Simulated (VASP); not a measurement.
A run of VASP 6.6.1:

The input INCAR:

```
SYSTEM = Ti14W
PREC     = Accurate       ! precision mode
ENCUT    = 400            ! plane-wave cutoff, eV
EDIFF    = 1E-6           ! SCF threshold, eV
ISMEAR   = 1              ! smearing method
SIGMA    = 0.1            ! smearing width, eV
LREAL    = .FALSE.        ! projectors in reciprocal space
LASPH    = .TRUE.         ! aspherical terms in the spheres
NELM     = 120            ! most SCF steps
ALGO     = Normal         ! electronic algorithm
ISIF     = 2              ! what is computed and relaxed
LWAVE    = .FALSE.        ! write WAVECAR
LCHARG   = .FALSE.        ! write CHGCAR
GGA      = PE             ! functional
NBANDS   = 104            ! bands
GGA_COMPAT= .FALSE.
```

The input KPOINTS:

```
Automatic mesh
0
G
  4 4 2
  0 0 0
```

POSCAR

```
Ti14W
1.0
    5.8787149800      0.0000000600      0.0000000000
   -2.9393575400      5.0911164800      0.0000000000
    0.0000000000      0.0000000000      9.2970418700
Ti W
14 1
Direct
    0.1592205902      0.3443631662      0.1201559610
    0.3287499279      0.1771489582      0.8694299878
    0.1632318198      0.8488254015      0.1262761872
    0.3373779830      0.6810284136      0.3737302734
    0.1705576739      0.8249493026      0.6188328589
    0.3201444615      0.6672880092      0.8707310468
    0.6569774126      0.3433753613      0.1257930228
    0.8204164439      0.1677160509      0.3736235728
    0.6784556060      0.3348803678      0.6188880378
    0.8369715174      0.1854092228      0.8705662632
    0.6565662538      0.8488813755      0.1195740554
    0.8176840590      0.6907555474      0.3764972826
    0.6764668358      0.8294485062      0.6234721841
    0.8346168197      0.6725365572      0.8826084807
    0.1992824386      0.3019029311      0.5819623140
```

Potentials or basis: VASP PAW PBE potentials, release 64 (Ti_sv, W_sv).

Run with:

```console
$ cat potpaw_PBE.64/Ti_sv/POTCAR potpaw_PBE.64/W_sv/POTCAR > POTCAR
$ mpirun -np 1 vasp_std > vasp.out
```

Hardware: 1 thread of Intel Xeon 8259CL (shared host).

Question: Estimate the wall time of this run.

Answer: It took 35 min on 1 thread of Intel Xeon 8259CL, on a shared host, peak memory 0.47 GiB. Counts: scf iterations 23, k points 20.
